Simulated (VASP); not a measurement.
A run of VASP 6.6.1:

The input POSCAR:

```
SrVO3
1.0
    3.8403766576      0.0000000000      0.0000000000
    0.0000000000      3.8403766576      0.0000000000
    0.0000000000      0.0000000000      3.8403766576
Sr V O
1 1 3
Direct
    0.5000000000      0.5000000000      0.5000000000
    0.0000000000      0.0000000000      0.0000000000
    0.5000000000      0.0000000000      0.0000000000
    0.0000000000      0.5000000000      0.0000000000
    0.0000000000      0.0000000000      0.5000000000
```

File INCAR.step1:

```
SYSTEM = SrVO3
PREC = Accurate
ENCUT = 520
ISMEAR = 0
SIGMA = 0.05
LREAL = .FALSE.
LASPH = .TRUE.
NELM = 150
ISPIN = 2
MAGMOM = 0 1 0 0 0
LMAXMIX = 4
LDAU = .TRUE.
LDAUTYPE = 2
LDAUL = -1 2 -1
LDAUU = 0 1 0
LDAUJ = 0 0 0
NBANDS = 32
GGA = PE
ALGO = Normal
EDIFF = 1E-4
LWAVE = .TRUE.
LCHARG = .FALSE.
```

INCAR.step2

```
SYSTEM = SrVO3
PREC = Accurate
ENCUT = 520
EDIFF = 1E-6
ISMEAR = 0
SIGMA = 0.05
LREAL = .FALSE.
LASPH = .TRUE.
NELM = 150
ALGO = Normal
ISIF = 2
LWAVE = .FALSE.
LCHARG = .FALSE.
ISPIN = 2
MAGMOM = 0 1 0 0 0
LORBIT = 11
LMAXMIX = 4
LDAU = .TRUE.
LDAUTYPE = 2
LDAUL = -1 2 -1
LDAUU = 0 1 0
LDAUJ = 0 0 0
LDAUPRINT = 1
METAGGA = R2SCAN
LMIXTAU = .TRUE.
IVDW = 12
VDW_S6 = 1.0
VDW_S8 = 0.78981345
VDW_A1 = 0.49484001
VDW_A2 = 5.73083694
NBANDS = 32
ISTART = 1
```

The input KPOINTS:

```
Automatic mesh
0
Gamma
  8 8 8
  0.5 0.5 0.5
```

Potentials or basis: VASP PAW PBE potentials, release 64 (Sr_sv, V_sv, O).

The run is started by

```console
$ cat potpaw_PBE.64/Sr_sv/POTCAR potpaw_PBE.64/V_sv/POTCAR potpaw_PBE.64/O/POTCAR > POTCAR
$ cp INCAR.step1 INCAR
$ mpirun -np 1 vasp_std > vasp.out
$ cp INCAR.step2 INCAR
$ mpirun -np 1 vasp_std > vasp.out
```

Hardware: 1 thread of Intel(R) Xeon(R) 6975P-C (Granite Rapids), on a shared host.

Question: How long does it take, and how much memory?

Answer: Wall time 110 s on 1 thread of Intel(R) Xeon(R) 6975P-C (Granite Rapids), on a shared host, peak memory 0.24 GiB. Counts: k points 20.
